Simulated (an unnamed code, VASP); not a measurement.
Ru in VASP and in the unnamed code

```
CELL_PARAMETERS angstrom
0.00000 1.87370 1.87370
1.87370 0.00000 1.87370
1.87370 1.87370 0.00000
ATOMIC_POSITIONS crystal
Ru 0.00000 0.00000 0.00000
```

Alike in both runs: task single point; functional LDA; k mesh 14 × 14 × 14; occupations fermi-dirac, width 0.1 eV; non-collinear spin, spin-orbit coupling.

|  | VASP | unnamed code |
| --- | --- | --- |
| version | VASP 6.6.1 | unnamed code |
| potentials or method | VASP PAW LDA potentials, release 64 (Ru_pv), cutoff 520 eV | plane waves (420 eV) with PAW, fully relativistic with spin-orbit coupling |
| valence electrons in the cell | 14 | 16 |

|  | VASP | unnamed code | unnamed code less VASP |
| --- | --- | --- | --- |
| net moment per atom (μB) | 0.00 | 0.00 | 0.000 |

LDA's correlation is that of Perdew and Zunger in VASP and of Perdew and Wang (1992) in the unnamed code. VASP's potentials hold 14 valence electrons a cell and the unnamed code's 16, so a difference there can come from the potentials and not from the codes.

Cost of the runs:

|  | VASP | unnamed code |
| --- | --- | --- |
| wall time | not given | 2.1 s |
| run on | 1 core | 2 threads |
| processor | Intel Xeon 6975P-C (Granite Rapids) | Arm Neoverse V2 |
| launch command | `mpirun -np 1 vasp_ncl > vasp.out` | not recorded |

Each time is that of a single run on a host shared with other jobs, which can slow it. A time includes anything else that the run computed. The unnamed code was a development build.
